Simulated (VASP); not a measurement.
# MgF2 (P4_2/mnm) in VASP: single point with PBEsol+D4

Aim: the single point of MgF2 with PBEsol+D4.

Program: VASP 6.6.1. These are calculated values, not measurements. Logs are shortened: lines on timing, memory, paths and dates and some standing lists are left out, and cuts for length are marked.

## Step 1: The cell of the first run

It takes space group P4_2/mnm (No. 136, tetragonal). Conventional cell: a = 4.625 Å, b = 4.625 Å, c = 3.052 Å, α = 90.00°, β = 90.00°, γ = 90.00°. Within 2.6 Å of Mg (site symmetry mmm) lie 6 F at 1.98 to 2.00 Å. Within 2.6 Å of F (site symmetry m2m) lie 3 Mg at 1.98 to 2.00 Å and 1 F at 2.58 Å.

## Step 2: Single point, PBEsol+D4

Contents of INCAR:

```
SYSTEM = MgF2
ALGO = Normal
EDIFF = 1E-6
ENCUT = 840
GGA = PS
GGA_COMPAT = .False.
ISIF = 2
ISMEAR = 0
IVDW = 13
LASPH = .True.
LCHARG = .False.
LREAL = .False.
LWAVE = .False.
NBANDS = 33
NELM = 120
PREC = Accurate
SIGMA = 0.01
```

Contents of KPOINTS:

```
k-points
0
Gamma
  4 4 6
  0 0 0
```

Contents of POSCAR:

```
MgF2
1.0
    4.6250000000      0.0000000000      0.0000000000
    0.0000000000      4.6250000000      0.0000000000
    0.0000000000      0.0000000000      3.0520000000
Mg F
2 4
Direct
    0.0000000000      0.0000000000      0.0000000000
    0.5000000000      0.5000000000      0.5000000000
    0.3030000000      0.3030000000      0.0000000000
    0.1970000000      0.8030000000      0.5000000000
    0.6970000000      0.6970000000      0.0000000000
    0.8030000000      0.1970000000      0.5000000000
```

Potentials or basis: VASP PAW PBE potentials, release 64 (Mg_sv, F).

Launch:

```console
cat potpaw_PBE.64/Mg_sv/POTCAR potpaw_PBE.64/F/POTCAR > POTCAR
mpirun -np 1 vasp_std > vasp.out
```

OUTCAR:

```text
SYSTEM = MgF2
   EDIFF = 1E-6
   ENCUT = 840
   GGA = PS
   ISIF = 2
   ISMEAR = 0
   IVDW = 13
   LASPH = .True.
   LREAL = .False.
   NELM = 120
   PREC = Accurate

 ion  position               nearest neighbor table
   1  0.000  0.000  0.000-   3 1.98   5 1.98   4 2.00   6 2.00   4 2.00   6 2.00
   2  0.500  0.500  0.500-   4 1.98   6 1.98   5 2.00   3 2.00   3 2.00   5 2.00
   3  0.303  0.303  0.000-   1 1.98   2 2.00   2 2.00
   4  0.197  0.803  0.500-   2 1.98   1 2.00   1 2.00
   5  0.697  0.697  0.000-   1 1.98   2 2.00   2 2.00
   6  0.803  0.197  0.500-   2 1.98   1 2.00   1 2.00

  LATTYP: Found a simple tetragonal cell.
 ALAT       =     4.6250000000
 C/A-ratio  =     0.6598918919

  Lattice vectors:

 A1 = (   4.6250000000,   0.0000000000,   0.0000000000)
 A2 = (   0.0000000000,   4.6250000000,   0.0000000000)
 A3 = (   0.0000000000,   0.0000000000,   3.0520000000)

Analysis of symmetry for initial positions (statically):
=====================================================================
 Subroutine PRICEL returns:
 Original cell was already a primitive cell.

 Routine SETGRP: Setting up the symmetry group for a
 simple tetragonal supercell.

 Subroutine GETGRP returns: Found 16 space group operations
 (whereof  8 operations were pure point group operations)
 out of a pool of 16 trial point group operations.

The static configuration has the point symmetry D_2h.
 The point group associated with its full space group is D_4h.

Analysis of symmetry for dynamics (positions and initial velocities):
=====================================================================
 Subroutine PRICEL returns:
 Original cell was already a primitive cell.

 Routine SETGRP: Setting up the symmetry group for a
 simple tetragonal supercell.

 Subroutine GETGRP returns: Found 16 space group operations
 (whereof  8 operations were pure point group operations)
 out of a pool of 16 trial point group operations.

The dynamic configuration has the point symmetry D_2h.
 The point group associated with its full space group is D_4h.

 Subroutine INISYM returns: Found 16 space group operations
 (whereof  8 operations are pure point group operations),
 and found     1 'primitive' translations

----------------------------------------------------------------------------------------
[... 100 lines left out ...]
   EDIFF  = 0.1E-05   stopping-criterion for ELM
   LREAL  =      F    real-space projection
   EDIFFG = 0.1E-04   stopping-criterion for IOM
   NSW    =      0    number of steps for IOM
   IBRION =     -1    ionic relax: 0-MD 1-quasi-New 2-CG
   NFREE  =      0    steps in history (QN), initial steepest desc. (CG)
   ISIF   =      2    stress and relaxation
   ISYM   =      2    0-nonsym 1-usesym 2-fastsym
   POTIM  = 0.5000    time-step for ionic-motion
   TEBEG  =    0.0;   TEEND  =   0.0 temperature during run
   PSTRESS=    0.0 pullay stress
   NELECT =      48.0000    total number of electrons
   NUPDOWN=      -1.0000    fix difference up-down
   EMIN   =  10.00;   EMAX   =-10.00  energy-range for DOS
   EFERMI =   0.00;   METHOD = LEGACY
   ISMEAR =     0;   SIGMA  =   0.01  broadening in eV -4-tet -1-fermi 0-gaus
   EFERMI_NEDOS =   21; number of points for ismear=-14 and -15
   IALGO  =     38    algorithm
   IMIX   =      4    mixing-type and parameters
     AMIX     =   0.40;   BMIX     =  1.00
     AMIX_MAG =   1.60;   BMIX_MAG =  1.00
  volume/ion in A,a.u.               =      10.88        73.43
  Fermi-wavevector in a.u.,A,eV,Ry     =   1.477585  2.792231 29.705035  2.183258
  Thomas-Fermi vector in A             =   2.591971
   LORBIT       =      0    0 simple, 1 ext, 2 COOP (PROOUT), +10 PAW based schemes
   GGA     = PS    functional components
   LHFCALC =     F    Hartree Fock is set to
   AEXX    =    0.0000 exact exchange contribution
   IVDW    =    13    specifies the selected vdW correction
   LEPSILON=     F    determine dielectric tensor
   LRPA    =     F    only Hartree local field effects (RPA)
 non-spin polarized calculation
 Gauss-broadening in eV      SIGMA  =   0.01
  energy-cutoff  :      840.00
  volume of cell :       65.28
 maximum number of plane-waves:      3628
 NGX is ok and might be reduce to    48

 number of electron      48.0000013 magnetization

 Free energy of the ion-electron system (eV)
  ---------------------------------------------------
  ext. energy  EPLUGINS =         0.00000000
  ---------------------------------------------------
  free energy    TOTEN  =       -32.52154603 eV

  energy without entropy =      -32.52154603  energy(sigma->0) =      -32.52154603

 E-fermi :  -1.3095     XC(G=0): -10.1586

 val. band max:       -1.4631374521   @ k =   0.0000   0.0000   0.0000
 cond. band min:       5.4746122511   @ k =   0.0000   0.0000   0.0000
 fundamental gap:      6.9377497032
 Fermi energy:        -1.3095340936

 k-point     1 :       0.0000    0.0000    0.0000
  band No.  band energies     occupation
      1     -71.8630      2.00000
      2     -71.8616      2.00000
      3     -38.8411      2.00000
      4     -38.8411      2.00000
      5     -38.8153      2.00000
      6     -38.8153      2.00000
[... 853 lines left out ...]
     32      13.4477      0.00000
     33      16.3867      0.00000

------------------------ aborting loop because EDIFF is reached ----------------------------------------

  DFT-D4 for vdW energy calculation

  Edisp (eV):   -0.39498

  FORCE on cell =-STRESS in cart. coord.  units (eV):
  Direction    XX          YY          ZZ          XY          YZ          ZX
  --------------------------------------------------------------------------------------
  -------------------------------------------------------------------------------------
  Total      -0.00677    -0.00677     0.11017    -0.00000     0.00000     0.00000
  in kB      -0.16609    -0.16609     2.70384    -0.00000     0.00000     0.00000
  external pressure =        0.79 kB  Pullay stress =        0.00 kB

 VOLUME and BASIS-vectors are now :
 -----------------------------------------------------------------------------
  energy-cutoff  :      840.00
  volume of cell :       65.28
      direct lattice vectors                 reciprocal lattice vectors
     4.625000000  0.000000000  0.000000000     0.216216216  0.000000000  0.000000000
     0.000000000  4.625000000  0.000000000     0.000000000  0.216216216  0.000000000
     0.000000000  0.000000000  3.052000000     0.000000000  0.000000000  0.327653997

 POSITION                                       TOTAL-FORCE (eV/Angst)
 -----------------------------------------------------------------------------------
      0.00000      0.00000      0.00000         0.000000      0.000000      0.000000
      2.31250      2.31250      1.52600         0.000000      0.000000      0.000000
      1.40137      1.40137      0.00000         0.004435      0.004435      0.000000
      0.91113      3.71387      1.52600        -0.004435      0.004435      0.000000
      3.22363      3.22363      0.00000        -0.004435     -0.004435     -0.000000
      3.71387      0.91113      1.52600         0.004435     -0.004435     -0.000000
 -----------------------------------------------------------------------------------
    total drift:                               -0.000000      0.000000     -0.000000

  FREE ENERGIE OF THE ION-ELECTRON SYSTEM (eV)
  ---------------------------------------------------
  free  energy   TOTEN  =       -32.9165298218 eV

  energy  without entropy=      -32.9165298218  energy(sigma->0) =      -32.91652982
```

OSZICAR:

```text
N       E                     dE             d eps       ncg     rms          rms(c)
DAV:   1     0.612743201528E+03    0.61274E+03   -0.39016E+04  1600   0.229E+03
DAV:   2     0.703293870947E+01   -0.60571E+03   -0.58756E+03  1838   0.583E+02
DAV:   3    -0.319154061524E+02   -0.38948E+02   -0.38549E+02  2353   0.134E+02
DAV:   4    -0.345351559450E+02   -0.26197E+01   -0.26052E+01  2179   0.273E+01
DAV:   5    -0.347042274483E+02   -0.16907E+00   -0.16906E+00  2033   0.368E+00    0.114E+01
DAV:   6    -0.325136670139E+02    0.21906E+01   -0.64600E+00  1846   0.166E+01    0.448E+00
DAV:   7    -0.325117544536E+02    0.19126E-02   -0.21975E-01  1957   0.316E+00    0.248E+00
DAV:   8    -0.325205308435E+02   -0.87764E-02   -0.57316E-02  1869   0.220E+00    0.245E-01
DAV:   9    -0.325211719292E+02   -0.64109E-03   -0.96295E-03  2083   0.620E-01    0.160E-01
DAV:  10    -0.325215458497E+02   -0.37392E-03   -0.10531E-03  1806   0.262E-01    0.195E-02
DAV:  11    -0.325215449684E+02    0.88132E-06   -0.28310E-05  2001   0.435E-02    0.806E-03
DAV:  12    -0.325215462224E+02   -0.12540E-05   -0.19787E-06  1471   0.128E-02    0.363E-03
DAV:  13    -0.325215460348E+02    0.18762E-06   -0.17393E-06  1479   0.116E-02
   1 F= -.32916530E+02 E0= -.32916530E+02  d E =-.200332-106
```

stdout:

```text
POSCAR found type information on POSCAR MgF
 POSCAR found :  2 types and       6 ions
 scaLAPACK will be used
 -----------------------------------------------------------------------------
|                                                                             |
|                                                                             |
|     You enforced a specific xc type in the INCAR file but a different       |
|     I HOPE YOU KNOW WHAT YOU ARE DOING!                                     |
|                                                                             |
 -----------------------------------------------------------------------------

 LDA part: xc-table for (Slater+PW92), standard interpolation
 POSCAR, INCAR and KPOINTS ok, starting setup
 FFT: planning ... GRIDC
 FFT: planning ... GRID_SOFT
 FFT: planning ... GRID
 WAVECAR not read
 entering main loop
```

Wall time 99 s (1 thread of Intel Xeon Platinum 8259CL at 2.50GHz (Skylake/Cascade Lake), shared host); peak memory 0.28 GiB.

What came out:

- Free energy: -32.9165 eV
- Pressure: 0.1 GPa
- Largest force: 0.006 eV/Å
- Band gap on the k mesh: 6.94 eV
- Dispersion energy per atom: -0.066 eV

Forces in eV/Å, atoms in the order of the input:
```
Mg   0.000  0.000  0.000
Mg   0.000  0.000  0.000
F    0.004  0.004  0.000
F   -0.004  0.004  0.000
F   -0.004 -0.004  0.000
F    0.004 -0.004  0.000
```

Levels at points of the mesh, in eV from the valence-band top:
| k point | band 22 | band 23 | band 24 | band 25 | band 26 | band 27 |
| --- | --- | --- | --- | --- | --- | --- |
| (0.00, 0.00, 0.00) | -0.32 | -0.32 | 0.00 | 6.94 | 12.05 | 12.05 |
| (0.50, 0.00, 0.00) | -0.98 | -0.38 | -0.38 | 9.35 | 9.35 | 13.32 |
| (0.50, 0.50, 0.00) | -0.96 | -0.78 | -0.78 | 11.08 | 11.08 | 11.13 |
| (0.00, 0.00, 0.50) | -1.17 | -0.86 | -0.86 | 11.68 | 11.68 | 14.74 |
| (0.50, 0.00, 0.50) | -0.74 | -0.67 | -0.67 | 12.56 | 12.56 | 13.32 |
| (0.50, 0.50, 0.50) | -0.61 | -0.48 | -0.48 | 13.13 | 13.13 | 13.16 |

Caveat: the PAW data sets were made with another functional, which shifts forces and pressure a little.
